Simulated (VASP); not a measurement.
# Sn2Ge (P-3m1) in VASP: a series of runs

The runs below take Sn2Ge through single point, with PBE, r2SCAN.

Everything below comes from runs of VASP 6.6.1. Logs are shortened: lines on timing, memory, paths and dates and some standing lists are left out, and cuts for length are marked.

## 1. The cell of the first run

It takes space group P-3m1 (No. 164, trigonal). The conventional cell has a = 4.455 Å, b = 4.455 Å, c = 10.844 Å, α = 90.00°, β = 90.00°, γ = 120.00°. Ge (site symmetry 3m) has 4 Sn at 2.65 to 2.70 Å within 3.5 Å. Within 3.6 Å of Sn (site symmetry 3m) lie 3 Ge at 2.70 Å and 1 Sn at 2.85 Å. Within 3.5 Å of Sn (site symmetry 3m) lie 1 Ge at 2.65 Å and 3 Sn at 2.78 Å.

## 2. Single point, PBE

Contents of INCAR:

```
SYSTEM = Sn2Ge
  ALGO = Normal
  EDIFF = 1E-6
  ENCUT = 520
  GGA = PE
  ISIF = 2
  ISMEAR = -1
  LASPH = .TRUE.
  LCHARG = .FALSE.
  LREAL = .FALSE.
  LWAVE = .FALSE.
  NBANDS = 51
  NELM = 60
  PREC = Accurate
  SIGMA = 0.02
```

Contents of KPOINTS:

```
k-points
0
G
  6 6 2
  0 0 0
```

Contents of POSCAR:

```
Sn2Ge
1.0
    4.4551147566      0.0000000000      0.0000000000
   -2.2275573783      3.8582425560      0.0000000000
    0.0000000000      0.0000000000     10.8444337016
Ge Sn
2 4
Direct
    0.3333333333      0.6666666667      0.7070923888
    0.6666666667      0.3333333333      0.2929076112
    0.0000000000      0.0000000000      0.3684458221
    0.6666666667      0.3333333333      0.0484704609
    0.0000000000      0.0000000000      0.6315541779
    0.3333333333      0.6666666667      0.9515295391
```

Potentials or basis: VASP PAW PBE potentials, release 64 (Ge_d, Sn_d).

Launch:

```
cat potpaw_PBE.64/Ge_d/POTCAR potpaw_PBE.64/Sn_d/POTCAR > POTCAR
mpirun -np 1 vasp_std > vasp.out
```

OUTCAR:

```text
SYSTEM = Sn2Ge
   EDIFF = 1E-6
   ENCUT = 520
   GGA = PE
   ISIF = 2
   ISMEAR = -1
   LASPH = .TRUE.
   LREAL = .FALSE.
   NELM = 60
   PREC = Accurate

 ion  position               nearest neighbor table
   1  0.333  0.667  0.707-   6 2.65   5 2.70   5 2.70   5 2.70
   2  0.667  0.333  0.293-   4 2.65   3 2.70   3 2.70   3 2.70
   3  0.000  0.000  0.368-   2 2.70   2 2.70   2 2.70   5 2.85
   4  0.667  0.333  0.048-   2 2.65   6 2.78   6 2.78   6 2.78
   5  0.000  0.000  0.632-   1 2.70   1 2.70   1 2.70   3 2.85
   6  0.333  0.667  0.952-   1 2.65   4 2.78   4 2.78   4 2.78

  LATTYP: Found a hexagonal cell.
 ALAT       =     4.4551147566
 C/A-ratio  =     2.4341536176

  Lattice vectors:

 A1 = (   4.4551147566,   0.0000000000,   0.0000000000)
 A2 = (  -2.2275573783,   3.8582425560,   0.0000000000)
 A3 = (   0.0000000000,   0.0000000000,  10.8444337016)

Analysis of symmetry for initial positions (statically):
=====================================================================
 Subroutine PRICEL returns:
 Original cell was already a primitive cell.

 Routine SETGRP: Setting up the symmetry group for a
 hexagonal supercell.

 Subroutine GETGRP returns: Found 12 space group operations
 (whereof 12 operations were pure point group operations)
 out of a pool of 24 trial point group operations.

The static configuration has the point symmetry D_3d.

Analysis of symmetry for dynamics (positions and initial velocities):
=====================================================================
 Subroutine PRICEL returns:
 Original cell was already a primitive cell.

 Routine SETGRP: Setting up the symmetry group for a
 hexagonal supercell.

 Subroutine GETGRP returns: Found 12 space group operations
 (whereof 12 operations were pure point group operations)
 out of a pool of 24 trial point group operations.

The dynamic configuration has the point symmetry D_3d.

 Subroutine INISYM returns: Found 12 space group operations
 (whereof 12 operations are pure point group operations),
 and found     1 'primitive' translations

----------------------------------------------------------------------------------------

                                     Primitive cell

  volume of cell :     186.4040

  direct lattice vectors                    reciprocal lattice vectors
     4.455114757  0.000000000  0.000000000     0.224461109  0.129592682  0.000000000
    -2.227557378  3.858242556  0.000000000     0.000000000  0.259185364  0.000000000
     0.000000000  0.000000000 10.844433702     0.000000000  0.000000000  0.092213206

  length of vectors
     4.455114757  4.455114757 10.844433702     0.259185364  0.259185364  0.092213206

  position of ions in fractional coordinates (direct lattice)
     0.333333333  0.666666667  0.707092389
     0.666666667  0.333333333  0.292907611
     0.000000000  0.000000000  0.368445822
     0.666666667  0.333333333  0.048470461
     0.000000000  0.000000000  0.631554178
     0.333333333  0.666666667  0.951529539

  ion indices of the primitive-cell ions
   primitive index   ion index
                 1           1
                 2           2
                 3           3
                 4           4
                 5           5
                 6           6

----------------------------------------------------------------------------------------

 KPOINTS: k-points

Automatic generation of k-mesh.
 Grid dimensions read from file:
 generate k-points for:    6    6    2

 Generating k-lattice:

  Cartesian coordinates                     Fractional coordinates (reciprocal lattice)
     0.037410185  0.021598780  0.000000000     0.166666667  0.000000000  0.000000000
     0.000000000  0.043197561  0.000000000     0.000000000  0.166666667  0.000000000
     0.000000000  0.000000000  0.046106603     0.000000000  0.000000000  0.500000000

  Length of vectors
     0.043197561  0.043197561  0.046106603

  Shift w.r.t. Gamma in fractional coordinates (k-lattice)
     0.000000000  0.000000000  0.000000000

 Subroutine IBZKPT returns following result:
 ===========================================

 Found     14 irreducible k-points:

 Following reciprocal coordinates:
            Coordinates               Weight
  0.000000  0.000000  0.000000      1.000000
  0.166667  0.000000  0.000000      6.000000
  0.333333  0.000000  0.000000      6.000000
  0.500000  0.000000  0.000000      3.000000
  0.166667  0.166667  0.000000      6.000000
  0.333333  0.166667  0.000000     12.000000
  0.333333  0.333333  0.000000      2.000000
  0.000000  0.000000  0.500000      1.000000
  0.166667  0.000000  0.500000      6.000000
  0.333333  0.000000  0.500000      6.000000
  0.500000  0.000000  0.500000      3.000000
  0.166667  0.166667  0.500000      6.000000
  0.333333  0.166667  0.500000     12.000000
  0.333333  0.333333  0.500000      2.000000
   k-points           NKPTS =     14   k-points in BZ     NKDIM =     14   number of bands    NBANDS=     51
   number of dos      NEDOS =    301   number of ions     NIONS =      6
   total plane-waves  NPLWV = 108864
   dimension x,y,z NGX =    36 NGY =   36 NGZ =   84
   dimension x,y,z NGXF=    72 NGYF=   72 NGZF=  168
   ions per type =               2   4
   NGX,Y,Z   is equivalent  to a cutoff of  13.43, 13.43, 12.88 a.u.
   NGXF,Y,Z  is equivalent  to a cutoff of  26.87, 26.87, 25.75 a.u.
 SYSTEM =  Sn2Ge
   PREC   = accura    normal or accurate (medium, high low for compatibility)
   ISTART =      0    job   : 0-new  1-cont  2-samecut
   ICHARG =      2    charge: 1-file 2-atom 10-const
   ISPIN  =      1    spin polarized calculation?
   LNONCOLLINEAR =      F non collinear calculations
   LSORBIT =      F    spin-orbit coupling
   LASPH  =      T    aspherical Exc in radial PAW
   ENCUT  =  520.0 eV  38.22 Ry    6.18 a.u.   8.28  8.28 20.16*2*pi/ulx,y,z
   NELM   =     60;   NELMIN=  2; NELMDL= -5     # of ELM steps
   EDIFF  = 0.1E-05   stopping-criterion for ELM
   LREAL  =      F    real-space projection
   EDIFFG = 0.1E-04   stopping-criterion for IOM
   NSW    =      0    number of steps for IOM
   IBRION =     -1    ionic relax: 0-MD 1-quasi-New 2-CG
   NFREE  =      0    steps in history (QN), initial steepest desc. (CG)
   ISIF   =      2    stress and relaxation
   ISYM   =      2    0-nonsym 1-usesym 2-fastsym
   POTIM  = 0.5000    time-step for ionic-motion
   TEBEG  =    0.0;   TEEND  =   0.0 temperature during run
   PSTRESS=    0.0 pullay stress
   NELECT =      84.0000    total number of electrons
   NUPDOWN=      -1.0000    fix difference up-down
   EMIN   =  10.00;   EMAX   =-10.00  energy-range for DOS
   EFERMI =   0.00;   METHOD = LEGACY
   ISMEAR =    -1;   SIGMA  =   0.02  broadening in eV -4-tet -1-fermi 0-gaus
   EFERMI_NEDOS =   21; number of points for ismear=-14 and -15
   IALGO  =     38    algorithm
   IMIX   =      4    mixing-type and parameters
     AMIX     =   0.40;   BMIX     =  1.00
     AMIX_MAG =   1.60;   BMIX_MAG =  1.00
  volume/ion in A,a.u.               =      31.07       209.65
  Fermi-wavevector in a.u.,A,eV,Ry     =   1.255113  2.371820 21.433375  1.575309
  Thomas-Fermi vector in A             =   2.388885
   LORBIT       =      0    0 simple, 1 ext, 2 COOP (PROOUT), +10 PAW based schemes
   GGA     = PE    functional components
   LHFCALC =     F    Hartree Fock is set to
   AEXX    =    0.0000 exact exchange contribution
   IVDW    =     0    specifies the selected vdW correction
   LEPSILON=     F    determine dielectric tensor
   LRPA    =     F    only Hartree local field effects (RPA)
 non-spin polarized calculation
  energy-cutoff  :      520.00
  volume of cell :      186.40
 maximum number of plane-waves:      5044
 NGX is ok and might be reduce to    36
   NGX = 17   NGY = 17   NGZ = 41

 number of electron      84.0000022 magnetization

 Free energy of the ion-electron system (eV)
  ---------------------------------------------------
  ext. energy  EPLUGINS =         0.00000000
  ---------------------------------------------------
  free energy    TOTEN  =       -24.09886976 eV

  energy without entropy =      -24.09692651  energy(sigma->0) =      -24.09789814

 E-fermi :   5.1380     XC(G=0):  -9.0494

 val. band max:        4.9704248916   @ k =   0.0000   0.0000   0.5000
 cond. band min:       5.1397628004   @ k =   0.5000   0.0000   0.5000
 fundamental gap:      0.1693379089
 Fermi energy:         5.1379950052

 k-point     1 :       0.0000    0.0000    0.0000
  band No.  band energies     occupation
      1     -19.3958      2.00000
      2     -19.3957      2.00000
      3     -19.3903      2.00000
      4     -19.3903      2.00000
      5     -19.3903      2.00000
      6     -19.3903      2.00000
[... 43 lines left out ...]
     50       8.5527      0.00000
     51       8.6404      0.00000

 k-point     2 :       0.1667    0.0000    0.0000
  band No.  band energies     occupation
      1     -19.3960      2.00000
      2     -19.3959      2.00000
      3     -19.3905      2.00000
      4     -19.3905      2.00000
      5     -19.3904      2.00000
      6     -19.3904      2.00000
[... 43 lines left out ...]
     50       8.9159      0.00000
     51       8.9893      0.00000

 k-point     3 :       0.3333    0.0000    0.0000
  band No.  band energies     occupation
      1     -19.3963      2.00000
      2     -19.3962      2.00000
      3     -19.3908      2.00000
      4     -19.3908      2.00000
      5     -19.3906      2.00000
      6     -19.3905      2.00000
[... 43 lines left out ...]
     50       9.6524      0.00000
     51       9.9121      0.00000
[... 487 lines left out ...]
 k-point    13 :       0.3333    0.1667    0.5000
  band No.  band energies     occupation
      1     -19.3964      2.00000
      2     -19.3963      2.00000
      3     -19.3921      2.00000
      4     -19.3921      2.00000
      5     -19.3897      2.00000
      6     -19.3896      2.00000
[... 43 lines left out ...]
     50       9.6928      0.00000
     51       9.9306      0.00000

 k-point    14 :       0.3333    0.3333    0.5000
  band No.  band energies     occupation
      1     -19.3964      2.00000
      2     -19.3964      2.00000
      3     -19.3928      2.00000
      4     -19.3928      2.00000
      5     -19.3892      2.00000
      6     -19.3891      2.00000
[... 43 lines left out ...]
     50       9.9234      0.00000
     51      10.3181      0.00000

------------------------ aborting loop because EDIFF is reached ----------------------------------------

  FORCE on cell =-STRESS in cart. coord.  units (eV):
  Direction    XX          YY          ZZ          XY          YZ          ZX
  --------------------------------------------------------------------------------------
  -------------------------------------------------------------------------------------
  Total        2.1103280      2.1103280      2.3132194      0.0000000      0.0000000      0.0000000
  in kB       18.1386622     18.1386622     19.8825511      0.0000000      0.0000000      0.0000000
  external PRESSURE =      18.7199585 kB  Pullay stress =       0.0000000 kB

 VOLUME and BASIS-vectors are now :
 -----------------------------------------------------------------------------
  energy-cutoff  :      520.00
  volume of cell :      186.40
      direct lattice vectors                 reciprocal lattice vectors
     4.455114757  0.000000000  0.000000000     0.224461109  0.129592682  0.000000000
    -2.227557378  3.858242556  0.000000000     0.000000000  0.259185364  0.000000000
     0.000000000  0.000000000 10.844433702     0.000000000  0.000000000  0.092213206

 POSITION                                       TOTAL-FORCE (eV/Angst)
 -----------------------------------------------------------------------------------
     -0.00000      2.57216      7.66802        -0.000000      0.000000     -0.050485
      2.22756      1.28608      3.17642        -0.000000     -0.000000      0.050485
      0.00000      0.00000      3.99559         0.000000      0.000000     -0.024780
      2.22756      1.28608      0.52563         0.000000     -0.000000      0.090711
      0.00000      0.00000      6.84885         0.000000     -0.000000      0.024780
     -0.00000      2.57216     10.31880         0.000000      0.000000     -0.090711
 -----------------------------------------------------------------------------------
    total drift:                                0.000000     -0.000000      0.000000

  FREE ENERGIE OF THE ION-ELECTRON SYSTEM (eV)
  ---------------------------------------------------
  free  energy   TOTEN  =       -24.0988697572 eV

  energy  without entropy=      -24.0969265128  energy(sigma->0) =      -24.09789814
```

Run time: 2.4 min. Hardware: 1 thread of Oxide Virtual Turin-like, shared host; peak memory 0.33 GiB.

Results:

```
Free energy            : -24.0989 eV
Pressure               : 1.9 GPa
Largest force          : 0.091 eV/Å
Band gap on the k mesh : zero (bands 42 and 43 overlap by 0.23 eV)
```

Forces on the atoms (eV/Å):
```
Ge   0.000  0.000 -0.050
Ge   0.000  0.000  0.050
Sn   0.000  0.000 -0.025
Sn   0.000  0.000  0.091
Sn   0.000  0.000  0.025
Sn   0.000  0.000 -0.091
```

Levels at points of the mesh, in eV from the Fermi level:
| k point | band 40 | band 41 | band 42 | band 43 | band 44 | band 45 |
| --- | --- | --- | --- | --- | --- | --- |
| (0.00, 0.00, 0.00) | -0.89 | -0.21 | 0.24 | 0.27 | 0.27 | 0.75 |
| (0.50, 0.00, 0.00) | -2.30 | -1.74 | -1.28 | 0.84 | 0.88 | 1.20 |
| (0.00, 0.00, 0.50) | -0.60 | -0.17 | 0.02 | 0.04 | 0.04 | 1.34 |
| (0.50, 0.00, 0.50) | -2.18 | -1.03 | -0.99 | 0.00 | 1.01 | 1.22 |

Caveat: semilocal functionals underestimate gaps, and a narrow one can read as zero; spin-orbit coupling is left out, which moves the levels of the heavy elements.

## 3. Single point, PBE

This run uses another cell than the first one, of 32.39 Å³/atom.

Contents of INCAR:

```
SYSTEM = Sn2Ge
  PREC = Accurate
  ENCUT = 520
  EDIFF = 1E-7
  ISMEAR = -1
  SIGMA = 0.02
  LREAL = .False.
  LASPH = .True.
  NELM = 60
  ALGO = Normal
  ISIF = 2
  LWAVE = .False.
  LCHARG = .False.
  GGA = PE
  NBANDS = 51
```

Contents of KPOINTS:

```
regular mesh
0
Gamma
  6 6 2
  0 0 0
```

Contents of POSCAR:

```
Sn2Ge
1.0
    4.5107468191      0.0000000000      0.0000000000
   -2.2553734095      3.9064213354      0.0000000000
    0.0000000000      0.0000000000     11.0298795137
Ge Sn
2 4
Direct
    0.3333333333      0.6666666667      0.7066747212
    0.6666666667      0.3333333333      0.2933252788
    0.0000000000      0.0000000000      0.3686619603
    0.6666666667      0.3333333333      0.0494987088
    0.0000000000      0.0000000000      0.6313380397
    0.3333333333      0.6666666667      0.9505012912
```

Potentials or basis: VASP PAW PBE potentials, release 64 (Ge_d, Sn_d).

Launch:

```
cat potpaw_PBE.64/Ge_d/POTCAR potpaw_PBE.64/Sn_d/POTCAR > POTCAR
mpirun -np 1 vasp_std > vasp.out
```

OUTCAR:

```text
SYSTEM = Sn2Ge
   PREC = Accurate
   ENCUT = 520
   EDIFF = 1E-7
   ISMEAR = -1
   LREAL = .False.
   LASPH = .True.
   NELM = 60
   ISIF = 2
   GGA = PE

 ion  position               nearest neighbor table
   1  0.333  0.667  0.707-   6 2.69   5 2.73   5 2.73   5 2.73
   2  0.667  0.333  0.293-   4 2.69   3 2.73   3 2.73   3 2.73
   3  0.000  0.000  0.369-   2 2.73   2 2.73   2 2.73   5 2.90
   4  0.667  0.333  0.049-   2 2.69   6 2.82   6 2.82   6 2.82
[... 952 lines left out ...]
  -------------------------------------------------------------------------------------
  Total       -0.0423377     -0.0423377     -0.0730622     -0.0000000      0.0000000      0.0000000
  in kB       -0.3490115     -0.3490115     -0.6022888     -0.0000000      0.0000000      0.0000000
  external PRESSURE =      -0.4334372 kB  Pullay stress =       0.0000000 kB

 VOLUME and BASIS-vectors are now :
 -----------------------------------------------------------------------------
  energy-cutoff  :      520.00
  volume of cell :      194.36
      direct lattice vectors                 reciprocal lattice vectors
     4.510746819  0.000000000  0.000000000     0.221692780  0.127994386  0.000000000
    -2.255373410  3.906421335  0.000000000     0.000000000  0.255988772  0.000000000
     0.000000000  0.000000000 11.029879514     0.000000000  0.000000000  0.090662822

 POSITION                                       TOTAL-FORCE (eV/Angst)
 -----------------------------------------------------------------------------------
     -0.00000      2.60428      7.79454        -0.000000      0.000000      0.004131
      2.25537      1.30214      3.23534         0.000000     -0.000000     -0.004131
      0.00000      0.00000      4.06630        -0.000000      0.000000      0.003494
      2.25537      1.30214      0.54596        -0.000000      0.000000      0.000773
      0.00000      0.00000      6.96358         0.000000     -0.000000     -0.003494
     -0.00000      2.60428     10.48391        -0.000000      0.000000     -0.000773
 -----------------------------------------------------------------------------------
    total drift:                               -0.000000      0.000000      0.000000

  FREE ENERGIE OF THE ION-ELECTRON SYSTEM (eV)
  ---------------------------------------------------
  free  energy   TOTEN  =       -24.1460894490 eV

  energy  without entropy=      -24.1441194863  energy(sigma->0) =      -24.14510447
```

OSZICAR:

```text
N       E                     dE             d eps       ncg     rms          rms(c)
DAV:   1     0.920761565900E+03    0.92076E+03   -0.42004E+04  1609   0.310E+03
DAV:   2     0.165770821976E+03   -0.75499E+03   -0.73750E+03  1428   0.847E+02
DAV:   3    -0.104171811792E+02   -0.17619E+03   -0.17379E+03  1547   0.263E+02
DAV:   4    -0.239803920844E+02   -0.13563E+02   -0.13489E+02  1636   0.812E+01
DAV:   5    -0.243611866642E+02   -0.38079E+00   -0.38006E+00  1656   0.146E+01    0.508E+00
DAV:   6    -0.241920154653E+02    0.16917E+00   -0.30027E-01  2007   0.446E+00    0.295E+00
DAV:   7    -0.241408248127E+02    0.51191E-01   -0.23500E-01  1616   0.324E+00    0.431E-01
DAV:   8    -0.241436101725E+02   -0.27854E-02   -0.31340E-02  1666   0.162E+00    0.178E-01
DAV:   9    -0.241454513856E+02   -0.18412E-02   -0.53516E-03  1696   0.472E-01    0.771E-02
DAV:  10    -0.241459513728E+02   -0.49999E-03   -0.61255E-04  1917   0.171E-01    0.271E-02
DAV:  11    -0.241460775231E+02   -0.12615E-03   -0.19423E-04  1642   0.105E-01    0.908E-03
DAV:  12    -0.241460861195E+02   -0.85964E-05   -0.19538E-05  1768   0.285E-02    0.332E-03
DAV:  13    -0.241460890894E+02   -0.29700E-05   -0.64556E-06  1661   0.131E-02    0.141E-03
DAV:  14    -0.241460894929E+02   -0.40351E-06   -0.50479E-07  1576   0.558E-03    0.766E-04
DAV:  15    -0.241460894490E+02    0.43930E-07   -0.96215E-08  1093   0.184E-03
   1 F= -.24146089E+02 E0= -.24145104E+02  d E =-.196996E-02
```

Wall time 2.6 min (1 thread of Oxide Virtual Turin-like, shared host); peak memory 0.34 GiB.

What came out:

```
Free energy            : -24.1461 eV
Pressure               : 0.0 GPa
Largest force          : 0.004 eV/Å
Band gap on the k mesh : zero (bands 42 and 43 overlap by 0.30 eV)
```

Forces in eV/Å, atoms in the order of the input:
```
Ge   0.000  0.000  0.004
Ge   0.000  0.000 -0.004
Sn   0.000  0.000  0.003
Sn   0.000  0.000  0.001
Sn   0.000  0.000 -0.003
Sn   0.000  0.000 -0.001
```

Caveat: semilocal functionals underestimate gaps, and a narrow one can read as zero; spin-orbit coupling is left out, which moves the levels of the heavy elements.

(Continued in part 2 of 2.)

The gap in the log of VASP goes by the Fermi energy; the results here count the filled bands.